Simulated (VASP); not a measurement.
La2Ir: relaxation of cell and atoms with PBE

The system is La2Ir.

```
CELL_PARAMETERS angstrom
5.30120 0.00000 0.00000
-2.65060 4.59097 0.00000
0.00000 0.00000 3.05744
ATOMIC_POSITIONS crystal
La 0.66667 0.33333 0.00000
La 0.33333 0.66667 0.00000
Ir 0.00000 0.00000 0.00000
```

The cell was generated, and may not be a known phase.

| Quantity | Value |
| --- | --- |
| Program | VASP 6.6.1 |
| Task | relaxation of cell and atoms |
| Functional | PBE |
| Potentials or basis | VASP PAW PBE potentials, release 64 (La, Ir) |
| Cutoff | 500 eV |
| k mesh | 6 × 6 × 6 |
| Occupations | gaussian, width 0.1 eV |
| Spin | no spin polarisation |
| Dipole correction | no |
| Further INCAR settings | ALGO = Normal; EDIFF = 1e-07; IBRION = 2; EDIFFG = -0.04; NSW = 90; ISIF = 3 |

```yaml
Relaxed_volume: 24.63 Å³/atom
Relaxed_cell: a = 5.318 Å, b = 5.318 Å, c = 3.017 Å, α = 90.00°, β = 90.00°, γ = 120.00°
Space_group_after_relaxing_to_0.1_Å: P6/mmm (No. 191)
Energy_gained_by_relaxing: 2.9 meV/atom
Ionic_steps: 3
Pressure_after_relaxing: -0.2 GPa
Band_gap_on_the_k_mesh: zero (an odd number of electrons rules out a gap without spin polarisation)
```

Stress tensor (GPa, compression positive):
```
-0.26  0.00  0.00
 0.00 -0.26  0.00
 0.00  0.00 -0.12
```

Step by step:
```tsv
step	energy change (eV)	largest force (eV/Å)	pressure (GPa)	volume (Å³)
1	0.0000	0.0000	-0.42	74.41
2	-0.0072	0.0000	-0.09	73.70
3	-0.0086	0.0000	-0.21	73.89
```

Final structure:
```xyz
3
Lattice="5.3180 0.0000 0.0000 -2.6590 4.6055 0.0000 0.0000 0.0000 3.0171" Properties=species:S:1:pos:R:3 pbc="T T T"
La    2.6590    1.5352    0.0000
La    0.0000    3.0703    0.0000
Ir    0.0000    0.0000    0.0000
```

Levels at points of the mesh, in eV from the Fermi level:
```csv
k point,band 12,band 13,band 14,band 15,band 16,band 17,band 18,band 19
"(0.00, 0.00, 0.00)",-1.71,-1.15,-0.68,-0.68,-0.20,-0.20,0.55,1.56
"(0.50, 0.00, 0.00)",-2.34,-1.10,-1.06,-0.71,-0.58,-0.43,-0.28,1.54
"(0.00, 0.00, 0.50)",-2.17,-2.17,-1.42,-1.42,0.25,1.68,1.68,1.73
"(0.50, 0.00, 0.50)",-2.54,-2.01,-1.85,-0.74,0.39,0.92,1.40,1.69
```

Run time: 2 min on 1 thread of Intel Xeon 8481C, with other jobs on the host, peak memory 0.23 GiB.

Caveat: spin-orbit coupling is left out, which moves the levels of the heavy elements.
